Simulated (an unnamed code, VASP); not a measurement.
# One calculation of Hf4N, two programs

```
Hf N
1.0
     6.34235    0.00000    0.00000
     0.00000    5.01676    0.00000
     0.00000    0.00000   22.16652
Hf N
8 2
Cartesian
  0.0000 3.7626 4.0000
  3.1712 3.7626 4.0000
  1.5856 1.2542 4.9154
  4.7568 1.2542 4.9154
  1.5856 3.7626 6.5720
  4.7568 3.7626 6.5720
  0.0000 1.2542 7.4665
  3.1712 1.2542 7.4665
  1.5856 3.7626 11.0665
  1.5856 3.7626 12.1665
```

Alike in both runs: task single point; functional PBE; dispersion D3(BJ); k mesh 4 × 6 × 1; occupations gaussian, width 0.1 eV; no spin polarisation.

|  | VASP | unnamed code |
| --- | --- | --- |
| version | VASP 6.6.1 | unnamed code |
| potentials or method | VASP PAW PBE potentials, release 64 (Hf_pv, N) | scalar-relativistic, plane waves, PAW |
| plane-wave cutoff (eV) | 520 | 420 |
| valence electrons in the cell | 90 | 218 |

The unnamed code gave:

* gap on the k mesh at the Fermi level (eV): none
* rms of the force components (eV/Å): 0.111

**Question.** Estimate VASP's values.

**Answer.** gap on the k mesh at the Fermi level (eV): none; rms of the force components (eV/Å): 0.568.

Atom by atom the forces differ by 0.463 eV/Å (rms over components). A gap of «none» marks a metal or a gap that the smearing closes. One of these differences is far larger than is usual between the two programs; its cause wasn't traced. VASP's potentials hold 90 valence electrons a cell and the unnamed code's 218, so a difference there can come from the potentials and not from the codes. The unnamed code's warnings: xc potential rough in thin density.

Neither program's run includes spin-orbit coupling. Noted on VASP's run: the standard files for N, O and F lose accuracy on very short bonds.

Run times:

- unnamed code: 78 s of wall time on 4 threads of an Arm Neoverse N1, started by `dft run input.yaml --threads 4 --pin off --max-ram 12288MiB --backend cpu --events-out ev --progress --plain --runs-dir out`.

Each time is that of a single run on a host shared with other jobs, which can slow it. A run may also have computed things that aren't shown. The unnamed code was a development build.
